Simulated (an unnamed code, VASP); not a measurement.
Two plane-wave programs on SnSe2

Contents of POSCAR:

```
SnSe2
1.0
    3.6101335891      0.0000000000      0.0000000000
   -1.8050667946      3.3260291481      0.0000000000
    0.0000000000      0.0000000000      6.5233023644
Sn Se
1 2
Direct
    0.0000000000      0.0000000000      0.0000000000
    0.3333333333      0.6666666667      0.2412719747
    0.6666666667      0.3333333333      0.7587280253
```

Contents of INCAR.step1:

```
SYSTEM = SnSe2
PREC = Accurate
ENCUT = 520
ISMEAR = 0
SIGMA = 0.05
LREAL = .FALSE.
LASPH = .TRUE.
NELM = 100
NBANDS = 20
GGA = PE
ALGO = Normal
EDIFF = 1E-4
LWAVE = .TRUE.
LCHARG = .FALSE.
```

Contents of INCAR.step2:

```
SYSTEM = SnSe2
PREC = Accurate
ENCUT = 520
EDIFF = 1E-7
ISMEAR = 0
SIGMA = 0.05
LREAL = .FALSE.
LASPH = .TRUE.
NELM = 100
ALGO = Normal
ISIF = 2
LWAVE = .FALSE.
LCHARG = .FALSE.
METAGGA = R2SCAN
LMIXTAU = .TRUE.
NBANDS = 20
ISTART = 1
```

File KPOINTS:

```
regular mesh
0
G
  12 12 4
  0 0 0
```

Input for the unnamed code:

```yaml
crystal:
  lattice:
    - [3.6101335891, 0.0, 0.0]
    - [-1.8050667946, 3.3260291481, 0.0]
    - [0.0, 0.0, 6.5233023644]
  atoms:
    - { symbol: Sn, position: [0.0, 0.0, 0.0] }
    - { symbol: Se, position: [0.3333333333, 0.6666666667, 0.2412719747] }
    - { symbol: Se, position: [0.6666666667, 0.3333333333, 0.7587280253] }
basis:
  ecutwfc: 500
kpoints:
  mp_grid: { grid: [12, 12, 4] }
hamiltonian:
  xc: r2scan
scf:
  occupations: { method: gaussian, width: 0.05 }
output:
  forces: true
  stress: true
  eigenvalues: true
  write_density: true
  write_potential: true
  elf: true
  volumetric_format: npy
```

Change from the starting cell: strain -0.0600 x Voigt [1, 0, 0, 0, 0, 0], atoms carried along.

Alike in both runs: task single point; functional r2SCAN; k mesh 12 × 12 × 4; occupations gaussian, width 0.05 eV; no spin polarisation.

|  | VASP | unnamed code |
| --- | --- | --- |
| version | VASP 6.6.1 | unnamed code |
| potentials or method | VASP PAW PBE potentials, release 64 (Sn_d, Se) | scalar-relativistic, plane waves, PAW |
| plane-wave cutoff (eV) | 520 | 500 |
| valence electrons in the cell | 26 | 46 |

```tsv
	VASP	unnamed code	unnamed code less VASP
gap on the k mesh at the Fermi level (eV)	0.67	0.67	-0.004
least direct gap on the mesh (eV)	1.46	1.46	-0.002
pressure (GPa)	5.0	4.9	-0.08
traceless stress, the component that is largest in VASP (GPa)	4.19	4.19	-0.006
rms of the force components (eV/Å)	0.208	0.200	-0.0082
```

VASP's potentials were made for PBE, not for r2SCAN. Atom by atom the forces differ by 0.008 eV/Å (rms over components). VASP's potentials hold 26 valence electrons a cell and the unnamed code's 46, so a difference there can come from the potentials and not from the codes.

How long it took:

- unnamed code: 52 s of wall time on 1 thread of an Arm Neoverse V2, started by `dft run input.yaml --threads 1 --pin off --max-ram 2560MiB --backend cpu --events-out ev --progress --plain --runs-dir out`.

Each run was timed once on a shared host, so it is rough. A run may also have computed things that aren't shown. The unnamed code was a development build.
